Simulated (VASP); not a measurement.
**VO2: relaxation of shape and atoms at fixed volume with PBE**

VO2:

```
V O
1.0
     4.58375    0.00000    0.00000
     0.00000    4.58375    0.00000
     0.00000    0.00000    2.75632
V O
2 4
Cartesian
  0.0000 0.0000 0.0000
  2.2919 2.2919 1.3782
  1.3685 1.3685 0.0000
  0.9234 3.6603 1.3782
  3.2153 3.2153 0.0000
  3.6603 0.9234 1.3782
```

```json
{
 "Program": "VASP 6.6.1",
 "Task": "relaxation of shape and atoms at fixed volume",
 "Functional": "PBE",
 "Potentials or basis": "VASP PAW PBE potentials, release 64 (V_sv, O)",
 "Cutoff": "600 eV",
 "k mesh": "6 × 6 × 10",
 "Occupations": "gaussian, width 0.05 eV",
 "Spin": "no spin polarisation",
 "Dipole correction": "no",
 "Further INCAR settings": "ALGO = Normal; EDIFF = 1e-07; IBRION = 2; EDIFFG = -0.01; NSW = 60; ISIF = 4"
}
```

```
Energy gained by relaxing : 0.5 meV/atom
Ionic steps               : 4
Pressure after relaxing   : 5.5 GPa
Band gap on the k mesh    : zero (bands 25 and 26 overlap by 1.48 eV)
```

Forces in eV/Å, atoms in the order of the input:
```
V    0.000  0.000  0.000
V    0.000  0.000  0.000
O   -0.002 -0.002  0.000
O    0.002 -0.002  0.000
O    0.002  0.002  0.000
O   -0.002  0.002  0.000
```

Stress tensor (GPa, compression positive):
```
5.58 0.00 0.00
0.00 5.58 0.00
0.00 0.00 5.46
```

Step by step:
```csv
step,energy change (eV),largest force (eV/Å),pressure (GPa),volume (Å³)
1,0.0000,0.1552,6.08,57.91
2,-0.0028,0.0056,5.53,57.91
3,-0.0028,0.0080,5.54,57.91
4,-0.0028,0.0029,5.54,57.91
```

Final structure:
```yaml
crystal:
  lattice:
    - [4.57973, 0.00000, 0.00000]
    - [0.00000, 4.57973, 0.00000]
    - [0.00000, 0.00000, 2.76116]
  atoms:
    - { symbol: V, position: [0.00000, 0.00000, 0.00000] }
    - { symbol: V, position: [0.50000, 0.50000, 0.50000] }
    - { symbol: O, position: [0.29734, 0.29734, 0.00000] }
    - { symbol: O, position: [0.20266, 0.79734, 0.50000] }
    - { symbol: O, position: [0.70266, 0.70266, 0.00000] }
    - { symbol: O, position: [0.79734, 0.20266, 0.50000] }
```

Levels at points of the mesh, in eV from the Fermi level:
```csv
k point,band 22,band 23,band 24,band 25,band 26,band 27,band 28,band 29
"(0.00, 0.00, 0.00)",-2.25,-2.21,-1.76,-0.72,-0.71,0.10,0.10,0.12
"(0.50, 0.00, 0.00)",-3.23,-2.49,-2.49,-0.08,-0.08,0.69,0.69,1.35
"(0.50, 0.50, 0.00)",-3.13,-2.82,-2.82,-0.77,-0.77,0.12,0.12,1.71
"(0.00, 0.00, 0.50)",-4.20,-3.38,-3.38,0.71,0.71,1.17,1.17,1.22
"(0.50, 0.00, 0.50)",-3.99,-2.82,-2.82,-0.53,-0.53,1.17,1.17,1.52
"(0.50, 0.50, 0.50)",-3.19,-2.50,-2.50,0.39,0.39,0.61,0.61,1.21
```

Wall time 5.5 min on 1 thread of Intel Xeon 8259CL, on a shared host, peak memory 0.26 GiB.

Caveat: the run has no spin polarisation; semilocal functionals often make such compounds metallic where correlation or magnetic order opens a gap, which also shifts bond lengths. With open d or f shells a metallic result of PBE can be an artefact of self-interaction; +U or a hybrid may open a gap.
